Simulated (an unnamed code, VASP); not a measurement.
## Two plane-wave programs on MoSeS

```
S Mo Se
1.0
     3.23560    0.00000    0.00000
    -1.61780    2.80211    0.00000
     0.00000    0.00000   24.52000
S Mo Se
1 1 1
Cartesian
  0.0000 0.0000 13.5713
  0.0000 1.8681 15.0748
  0.0000 0.0000 16.7599
```

Alike in both runs: task single point; functional PBEsol; k mesh 12 × 12 × 1; occupations gaussian, width 0.04 eV; non-collinear spin, spin-orbit coupling.

|  | VASP | unnamed code |
| --- | --- | --- |
| version | VASP 6.6.1 | unnamed code |
| potentials or method | VASP PAW PBE potentials, release 64 (S, Mo_sv, Se), cutoff 520 eV | plane waves, PAW |
| valence electrons in the cell | 26 | 36 |

The unnamed code gave:

| Quantity | Value |
| --- | --- |
| rms of the force components (eV/Å) | 0.073 |
| net moment per atom (μB) | 0.00 |

What did VASP give for the same quantities?

rms of the force components (eV/Å): 0.071; net moment per atom (μB): 0.00.

VASP's potentials were made for PBE, not for PBEsol, and the unnamed code warns of the same on its side. Atom by atom the forces differ by 0.022 eV/Å (rms over components). VASP's potentials hold 26 valence electrons a cell and the unnamed code's 36, so a difference there can come from the potentials and not from the codes. The unnamed code's warnings: xc potential rough in thin density.

Cost of the runs:

- unnamed code: 16 s of wall time on 2 threads of an AMD EPYC 9R45 (Zen 5), started by `dft run input.yaml --threads 2 --pin off --max-ram 5120MiB --backend cpu --events-out ev --progress --plain --runs-dir out`.

Each run was timed once on a host shared with other jobs, which can slow it. A run may also have computed things that aren't shown. The unnamed code was a development build. These times show the scale of the cost.
